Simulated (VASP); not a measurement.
# ZnC2 (I4/mmm) in VASP: further runs, part 2 of 3

VASP 6.6.1. Earlier steps stand in the parts before.

### 3 Relaxation of cell and atoms, PBE, target pressure 2 GPa, at which the enthalpy is minimised

INCAR reads:

```
SYSTEM = ZnC2
PREC = Accurate
ENCUT = 600
EDIFF = 1E-7
ISMEAR = 0
SIGMA = 0.01
LREAL = .FALSE.
LASPH = .TRUE.
NELM = 80
ALGO = Normal
ISIF = 3
LWAVE = .FALSE.
LCHARG = .FALSE.
GGA = PE
IBRION = 2
NSW = 80
EDIFFG = -0.001
PSTRESS = 20.0
```

KPOINTS reads:

```
regular mesh
0
G
  8 8 8
  0 0 0
```

POSCAR reads:

```
ZnC2
1.0
   -2.1502781349      2.1502781349      2.5131542088
    2.1502781349     -2.1502781349      2.5131542088
    2.1502781349      2.1502781349     -2.5131542088
Zn C
1 2
Direct
    0.0000000000      0.0000000000      0.0000000000
    0.6233051663      0.6233051663      0.0000000000
    0.3766948337      0.3766948337      0.0000000000
```

Potentials or basis: VASP PAW PBE potentials, release 64 (Zn, C).

Started as:

```console
> cat potpaw_PBE.64/Zn/POTCAR potpaw_PBE.64/C/POTCAR > POTCAR
> mpirun -np 1 vasp_std > vasp.out
```

OUTCAR:

```text
SYSTEM = ZnC2
   PREC = Accurate
   ENCUT = 600
   EDIFF = 1E-7
   ISMEAR = 0
   LREAL = .FALSE.
   LASPH = .TRUE.
   NELM = 80
   ISIF = 3
   GGA = PE
   IBRION = 2
   NSW = 80
   EDIFFG = -0.001
   PSTRESS = 20.0

 ion  position               nearest neighbor table
   1  0.000  0.000  0.000-   2 1.89   3 1.89
   2  0.623  0.623  0.000-   3 1.24   1 1.89
   3  0.377  0.377  0.000-   2 1.24   1 1.89

  LATTYP: Found a body centered tetragonal cell.
 ALAT       =     4.3005562698
 C/A-ratio  =     1.1687577379

  Lattice vectors:

 A1 = (  -2.1502781349,   2.1502781349,   2.5131542088)
 A2 = (   2.1502781349,  -2.1502781349,   2.5131542088)
 A3 = (   2.1502781349,   2.1502781349,  -2.5131542088)

Analysis of symmetry for initial positions (statically):
=====================================================================
 Subroutine PRICEL returns:
 Original cell was already a primitive cell.

 Routine SETGRP: Setting up the symmetry group for a
 body centered tetragonal supercell.

 Subroutine GETGRP returns: Found 16 space group operations
 (whereof 16 operations were pure point group operations)
 out of a pool of 16 trial point group operations.

The static configuration has the point symmetry D_4h.

Analysis of symmetry for dynamics (positions and initial velocities):
=====================================================================
 Subroutine PRICEL returns:
 Original cell was already a primitive cell.

 Routine SETGRP: Setting up the symmetry group for a
 body centered tetragonal supercell.

 Subroutine GETGRP returns: Found 16 space group operations
 (whereof 16 operations were pure point group operations)
 out of a pool of 16 trial point group operations.

The dynamic configuration has the point symmetry D_4h.

 Subroutine INISYM returns: Found 16 space group operations
 (whereof 16 operations are pure point group operations),
 and found     1 'primitive' translations

----------------------------------------------------------------------------------------

                                     Primitive cell

  volume of cell :      46.4802

  direct lattice vectors                    reciprocal lattice vectors
    -2.150278135  2.150278135  2.513154209     0.000000000  0.232528059  0.198953171
     2.150278135 -2.150278135  2.513154209     0.232528059  0.000000000  0.198953171
     2.150278135  2.150278135 -2.513154209     0.232528059  0.232528059  0.000000000

  length of vectors
     3.945039441  3.945039441  3.945039441     0.306025591  0.306025591  0.328844334

  position of ions in fractional coordinates (direct lattice)
     0.000000000  0.000000000  0.000000000
     0.623305166  0.623305166  0.000000000
     0.376694834  0.376694834  0.000000000

  ion indices of the primitive-cell ions
   primitive index   ion index
                 1           1
                 2           2
                 3           3

----------------------------------------------------------------------------------------

 KPOINTS: regular mesh

Automatic generation of k-mesh.
 Grid dimensions read from file:
 generate k-points for:    8    8    8

 Generating k-lattice:

  Cartesian coordinates                     Fractional coordinates (reciprocal lattice)
     0.000000000  0.029066007  0.024869146     0.125000000  0.000000000  0.000000000
     0.029066007  0.000000000  0.024869146     0.000000000  0.125000000  0.000000000
     0.029066007  0.029066007  0.000000000     0.000000000  0.000000000  0.125000000
[... 60 lines left out ...]
   NSW    =     80    number of steps for IOM
   IBRION =      2    ionic relax: 0-MD 1-quasi-New 2-CG
   NFREE  =      1    steps in history (QN), initial steepest desc. (CG)
   ISIF   =      3    stress and relaxation
   ISYM   =      2    0-nonsym 1-usesym 2-fastsym
   POTIM  = 0.5000    time-step for ionic-motion
   TEBEG  =    0.0;   TEEND  =   0.0 temperature during run
   PSTRESS=   20.0 pullay stress
   NELECT =      20.0000    total number of electrons
   NUPDOWN=      -1.0000    fix difference up-down
   EMIN   =  10.00;   EMAX   =-10.00  energy-range for DOS
   EFERMI =   0.00;   METHOD = LEGACY
   ISMEAR =     0;   SIGMA  =   0.01  broadening in eV -4-tet -1-fermi 0-gaus
   EFERMI_NEDOS =   21; number of points for ismear=-14 and -15
   IALGO  =     38    algorithm
   IMIX   =      4    mixing-type and parameters
     AMIX     =   0.40;   BMIX     =  1.00
     AMIX_MAG =   1.60;   BMIX_MAG =  1.00
  volume/ion in A,a.u.               =      15.49       104.55
  Fermi-wavevector in a.u.,A,eV,Ry     =   1.235934  2.335577 20.783354  1.527533
  Thomas-Fermi vector in A             =   2.370563
   LORBIT       =      0    0 simple, 1 ext, 2 COOP (PROOUT), +10 PAW based schemes
   GGA     = PE    functional components
   LHFCALC =     F    Hartree Fock is set to
   AEXX    =    0.0000 exact exchange contribution
   IVDW    =     0    specifies the selected vdW correction
   LEPSILON=     F    determine dielectric tensor
   LRPA    =     F    only Hartree local field effects (RPA)
 conjugate gradient relaxation of ions
 non-spin polarized calculation
 Gauss-broadening in eV      SIGMA  =   0.01
  energy-cutoff  :      600.00
  volume of cell :       46.48
 maximum number of plane-waves:      1568
   NGX = 15   NGY = 15   NGZ = 15

--------------------------------------- Ionic step        1  -------------------------------------------

 number of electron      19.9999993 magnetization

 Free energy of the ion-electron system (eV)
  ---------------------------------------------------
  ext. energy  EPLUGINS =         0.00000000
  ---------------------------------------------------
  free energy    TOTEN  =       -16.85271739 eV

  energy without entropy =      -16.85271739  energy(sigma->0) =      -16.85271739

------------------------ aborting loop because EDIFF is reached ----------------------------------------

  FORCE on cell =-STRESS in cart. coord.  units (eV):
  Direction    XX          YY          ZZ          XY          YZ          ZX
  --------------------------------------------------------------------------------------
  -------------------------------------------------------------------------------------
  Total       -0.0338355     -0.0338355      0.2671135      0.0000000      0.0000000      0.0000000
  in kB       -1.1663112     -1.1663112      9.2074229      0.0000000      0.0000000      0.0000000
  external PRESSURE =     -17.7083998 kB  Pullay stress =      20.0000000 kB
[... 100 lines left out ...]
  energy  without entropy=      -16.8419345238  energy(sigma->0) =      -16.84193452

  enthalpy is  TOTEN    =       -16.2844847572 eV   P V=        0.5574497665

 E-fermi :  -0.0916     XC(G=0):  -9.6039

 val. band max:       -0.1491151329   @ k =  -0.1250   0.2500   0.1250
 cond. band min:       3.4722671556   @ k =   0.5000   0.0000   0.0000
 fundamental gap:      3.6213822885
 Fermi energy:        -0.0915870657

 k-point     1 :       0.0000    0.0000    0.0000
  band No.  band energies     occupation
      1     -13.0545      2.00000
      2      -6.5766      2.00000
      3      -5.5491      2.00000
      4      -5.5491      2.00000
      5      -5.4291      2.00000
      6      -5.4017      2.00000
      7      -3.6576      2.00000
      8      -3.5939      2.00000
      9      -0.4486      2.00000
     10      -0.4486      2.00000
     11       5.1394      0.00000
     12       5.1394      0.00000
     13       7.8568      0.00000
     14       9.0816      0.00000
[... 379 lines left out ...]
      3      -5.6574      2.00000
      4      -5.6381      2.00000
      5      -5.3783      2.00000
      6      -5.3588      2.00000
      7      -4.0555      2.00000
      8      -2.3212      2.00000
      9      -1.4106      2.00000
     10      -1.2229      2.00000
     11       4.2355      0.00000
     12       4.4988      0.00000
     13       6.5940      0.00000
     14       9.5807      0.00000

 [... further k-points ...]

[... ionic steps 4 to 49 ...]

--------------------------------------- Ionic step       50  -------------------------------------------

 number of electron      20.0000014 magnetization

------------------------ aborting loop because EDIFF is reached ----------------------------------------
[... 73 lines left out ...]
--------------------------------------- Ionic step       52  -------------------------------------------

 number of electron      20.0000014 magnetization

 Free energy of the ion-electron system (eV)
  ---------------------------------------------------
  ext. energy  EPLUGINS =         0.00000000
  ---------------------------------------------------
  free energy    TOTEN  =       -16.82907189 eV

  energy without entropy =      -16.82907189  energy(sigma->0) =      -16.82907189

 E-fermi :   0.2612     XC(G=0):  -9.7807

 val. band max:        0.1599490045   @ k =  -0.2500   0.2500   0.2500
 cond. band min:       3.7792126090   @ k =   0.5000   0.0000   0.0000
 fundamental gap:      3.6192636045
 Fermi energy:         0.2612375930

 k-point     1 :       0.0000    0.0000    0.0000
  band No.  band energies     occupation
      1     -12.9609      2.00000
      2      -6.3135      2.00000
      3      -5.2989      2.00000
      4      -5.2989      2.00000
      5      -5.1858      2.00000
      6      -5.1627      2.00000
      7      -3.4615      2.00000
      8      -3.2508      2.00000
      9      -0.2582      2.00000
     10      -0.2582      2.00000
     11       5.3066      0.00000
     12       5.3066      0.00000
     13       8.1143      0.00000
     14       9.5107      0.00000
[... 425 lines left out ...]
  energy  without entropy=      -16.8290718919  energy(sigma->0) =      -16.82907189

  enthalpy is  TOTEN    =       -16.3112951715 eV   P V=        0.5177767204

 reached required accuracy - stopping structural energy minimisation
```

OSZICAR:

```text
N       E                     dE             d eps       ncg     rms          rms(c)
DAV:   1     0.108862469671E+03    0.10886E+03   -0.11055E+04  1652   0.182E+03
DAV:   2    -0.102351749813E+02   -0.11910E+03   -0.11455E+03  1886   0.321E+02
[... 343 lines left out ...]
       N       E                     dE             d eps       ncg     rms          rms(c)
DAV:   1    -0.168290677144E+02    0.31204E-05   -0.87981E-08   826   0.667E-03    0.556E-04
DAV:   2    -0.168290677083E+02    0.60281E-08   -0.28102E-08   826   0.523E-03
  51 F= -.16311295E+02 E0= -.16311295E+02  d E =-.542902E-07
       N       E                     dE             d eps       ncg     rms          rms(c)
DAV:   1    -0.168290718981E+02   -0.41837E-05   -0.28165E-07  1100   0.943E-03    0.886E-04
DAV:   2    -0.168290718919E+02    0.61541E-08   -0.76490E-08   826   0.732E-03
  52 F= -.16311295E+02 E0= -.16311295E+02  d E =-.237583E-07
```

CONTCAR:

```text
ZnC2
   1.00000000000000
    -2.0261783729982468    2.0261783729982468    2.5258512146876324
     2.0261783729982468   -2.0261783729982468    2.5258512146876324
     2.0261783729982468    2.0261783729982468   -2.5258512146876324
  Zn              C
     1     2
Direct
     0.0000000000000000    0.0000000000000000    0.0000000000000000
     0.6229336326227031    0.6229336326227031    0.0000000000000000
     0.3770663673772971    0.3770663673772971    0.0000000000000000

  0.00000000E+00  0.00000000E+00  0.00000000E+00
  0.00000000E+00  0.00000000E+00  0.00000000E+00
  0.00000000E+00  0.00000000E+00  0.00000000E+00
```

Wall time 7.6 min (1 thread of AMD EPYC 9R45 (Zen 5), shared host); peak memory 0.18 GiB.

Results:

```yaml
Free_energy: -16.8291 eV
Relaxed_volume: 13.83 Å³/atom
Relaxed_cell: a = 3.820 Å, b = 3.820 Å, c = 3.820 Å, α = 115.93°, β = 115.93°, γ = 97.21°
Space_group_after_relaxing_to_0.05_Å: I4/mmm (No. 139)
Energy_change_on_relaxing_the_enthalpy_is_what_falls: +7.9 meV/atom
Ionic_steps: 52
Pressure_after_relaxing: 2.0 GPa
Band_gap_on_the_k_mesh: 3.62 eV, indirect (least direct gap 4.04 eV)
```

Step by step:
```csv
step,energy change (eV),largest force (eV/Å),pressure (GPa),volume (Å³)
1,0.0000,0.0413,0.23,46.48
3,0.0108,0.0562,2.78,44.66
5,0.0143,0.8828,1.63,43.57
7,0.0130,0.3815,1.87,42.80
9,0.0201,0.2629,2.30,41.82
11,0.0226,0.0258,1.80,41.57
13,0.0225,0.0167,1.87,41.57
15,0.0227,0.0388,1.95,41.55
17,0.0228,0.0090,1.99,41.55
19,0.0227,0.0034,1.96,41.55
21,0.0229,0.0037,1.98,41.54
23,0.0230,0.0097,1.98,41.53
25,0.0230,0.0092,2.00,41.53
27,0.0233,0.0086,2.03,41.51
29,0.0234,0.0075,2.05,41.50
31,0.0236,0.0046,2.03,41.48
33,0.0239,0.0014,2.02,41.46
35,0.0238,0.0040,2.01,41.47
37,0.0237,0.0071,2.00,41.47
39,0.0237,0.0071,2.00,41.47
41,0.0237,0.0053,1.99,41.47
43,0.0236,0.0025,1.99,41.48
45,0.0236,0.0033,1.99,41.48
47,0.0236,0.0026,1.99,41.48
49,0.0237,0.0007,2.01,41.48
51,0.0236,0.0013,2.00,41.48
52,0.0236,0.0007,2.00,41.48
```

Final structure:
```cif
data_structure
_symmetry_space_group_name_H-M 'P 1'
_symmetry_Int_Tables_number 1
_cell_length_a 3.8198
_cell_length_b 3.8198
_cell_length_c 3.8198
_cell_angle_alpha 115.929
_cell_angle_beta 115.929
_cell_angle_gamma 97.209
_cell_volume 41.48
loop_
_atom_site_label
_atom_site_type_symbol
_atom_site_fract_x
_atom_site_fract_y
_atom_site_fract_z
_atom_site_occupancy
Zn1 Zn 0.00000 0.00000 0.00000 1
C1 C 0.62293 0.62293 0.00000 1
C2 C 0.37707 0.37707 0.00000 1
```

Levels at points of the mesh, in eV from the valence-band top:
```
           k point  band 7  band 8  band 9  band 10  band 11  band 12  band 13  band 14
(0.00, 0.00, 0.00)   -3.62   -3.41   -0.42    -0.42     5.15     5.15     7.95     9.35
(0.50, 0.00, 0.00)   -4.25   -2.36   -0.74    -0.43     3.62     4.39     6.80     9.08
(0.50, 0.50, 0.00)   -4.52   -3.63   -2.67    -0.69     3.86     7.75     8.04     8.21
(0.50, 0.50, 0.50)   -5.27   -2.38   -2.38    -1.95     5.43     7.47     7.88     7.88
```

Caveat: the cell is relaxed towards a set pressure, so the enthalpy falls and the energy may rise.

### 4 Relaxation of cell and atoms, PBE, target pressure 13 GPa, at which the enthalpy is minimised

INCAR reads:

```
SYSTEM = ZnC2
PREC     = Accurate       ! precision mode
ENCUT    = 600            ! plane-wave cutoff, eV
EDIFF    = 1E-6           ! SCF threshold, eV
ISMEAR   = 0              ! smearing method
SIGMA    = 0.01           ! smearing width, eV
LREAL    = .False.        ! projectors in reciprocal space
LASPH    = .True.         ! aspherical terms in the spheres
NELM     = 80             ! most SCF steps
ALGO     = Normal         ! electronic algorithm
ISIF     = 3              ! what is computed and relaxed
LWAVE    = .False.        ! write WAVECAR
LCHARG   = .False.        ! write CHGCAR
GGA      = PE             ! functional
IBRION   = 2              ! ionic algorithm
NSW      = 80             ! ionic steps
EDIFFG   = -0.001         ! ionic threshold
PSTRESS  = 130.0
```

KPOINTS reads:

```
regular mesh
0
Gamma
  8 8 8
  0 0 0
```

POSCAR is that of step 3.

Started as:

```console
> cat potpaw_PBE.64/Zn/POTCAR potpaw_PBE.64/C/POTCAR > POTCAR
> mpirun -np 1 vasp_std > vasp.out
```

Wall time 5.1 min (1 thread of AMD EPYC 9R45 (Zen 5), shared host); peak memory 0.2 GiB.

The run converged. Its results:

```
Free energy                                            : -16.5161 eV
Relaxed volume                                         : 11.18 Å³/atom
Relaxed cell                                           : a = 3.613 Å, b = 3.613 Å, c = 3.613 Å, α = 119.58°, β = 119.58°, γ = 90.73°
Space group after relaxing (to 0.05 Å)                 : I4/mmm (No. 139)
Energy change on relaxing (the enthalpy is what falls) : +112.2 meV/atom
Ionic steps                                            : 35
Pressure after relaxing                                : 13.0 GPa
Band gap on the k mesh                                 : 2.27 eV, indirect (least direct gap 3.95 eV)
```

The path:
| step | energy change (eV) | largest force (eV/Å) | pressure (GPa) | volume (Å³) |
| --- | --- | --- | --- | --- |
| 1 | 0.0000 | 0.0411 | 0.24 | 46.48 |
| 2 | 0.5334 | 4.6895 | 26.86 | 38.66 |
| 3 | 0.1805 | 2.6417 | 13.76 | 41.70 |
| 4 | 0.2171 | 0.5506 | 14.03 | 39.70 |
| 5 | 0.2767 | 1.9899 | 14.46 | 38.74 |
| 6 | 0.2386 | 1.7417 | 13.36 | 37.82 |
| 7 | 0.2536 | 1.1368 | 11.78 | 35.05 |
| 8 | 0.8718 | 0.4831 | 20.80 | 29.54 |
| 9 | 0.3528 | 0.7413 | 12.63 | 33.40 |
| 10 | 0.3527 | 1.0803 | 15.42 | 33.44 |
| 11 | 0.3483 | 0.0266 | 13.75 | 33.41 |
| 12 | 0.3432 | 0.0107 | 13.31 | 33.47 |
| 13 | 0.3403 | 0.0004 | 13.11 | 33.51 |
| 14 | 0.3391 | 0.0045 | 13.06 | 33.52 |
| 15 | 0.3385 | 0.0048 | 13.04 | 33.53 |
| 16 | 0.3382 | 0.0036 | 13.02 | 33.53 |
| 17 | 0.3372 | 0.0299 | 12.98 | 33.55 |
| 18 | 0.3375 | 0.0206 | 12.98 | 33.54 |
| 19 | 0.3378 | 0.0115 | 13.00 | 33.54 |
| 20 | 0.3377 | 0.0100 | 12.99 | 33.54 |
| 21 | 0.3373 | 0.0049 | 13.00 | 33.54 |
| 22 | 0.3372 | 0.0058 | 13.01 | 33.55 |
| 23 | 0.3370 | 0.0132 | 13.05 | 33.55 |
| 24 | 0.3366 | 0.0268 | 13.03 | 33.55 |
| 25 | 0.3369 | 0.0154 | 13.08 | 33.55 |
| 26 | 0.3368 | 0.0151 | 13.01 | 33.55 |
| 27 | 0.3367 | 0.0156 | 13.02 | 33.55 |
| 28 | 0.3367 | 0.0137 | 13.02 | 33.55 |
| 29 | 0.3367 | 0.0067 | 13.01 | 33.55 |
| 30 | 0.3367 | 0.0092 | 12.97 | 33.55 |
| 31 | 0.3367 | 0.0040 | 13.04 | 33.55 |
| 32 | 0.3367 | 0.0010 | 13.03 | 33.55 |
| 33 | 0.3367 | 0.0006 | 13.02 | 33.55 |
| 34 | 0.3367 | 0.0001 | 13.01 | 33.55 |
| 35 | 0.3366 | 0.0006 | 13.01 | 33.55 |

Final structure:
```
Zn C
1.0
    -1.81791    1.81791    2.53820
     1.81791   -1.81791    2.53820
     1.81791    1.81791   -2.53820
Zn C
1 2
Cartesian
  0.0000 0.0000 0.0000
  0.0000 0.0000 3.1599
  0.0000 0.0000 1.9165
```

Levels at points of the mesh, in eV from the valence-band top:
```csv
k point,band 6,band 7,band 8,band 9,band 10,band 11,band 12,band 13,band 14
"(0.00, 0.00, 0.00)",-6.02,-4.35,-3.49,-1.31,-1.31,4.08,4.08,8.06,10.32
"(0.50, 0.00, 0.00)",-5.90,-5.24,-3.52,-1.45,-0.91,3.37,3.92,6.77,7.97
"(0.50, 0.50, 0.00)",-5.83,-5.56,-5.41,-3.32,-2.15,2.27,7.21,7.82,8.79
"(0.50, 0.50, 0.50)",-5.88,-5.88,-3.63,-3.63,-2.13,4.39,7.02,7.53,7.53
```

Caveat: the cell is relaxed towards a set pressure, so the enthalpy falls and the energy may rise; the volume moved by over 15 % at a fixed basis, so the end points are rough.

(Continued in part 3 of 3.)
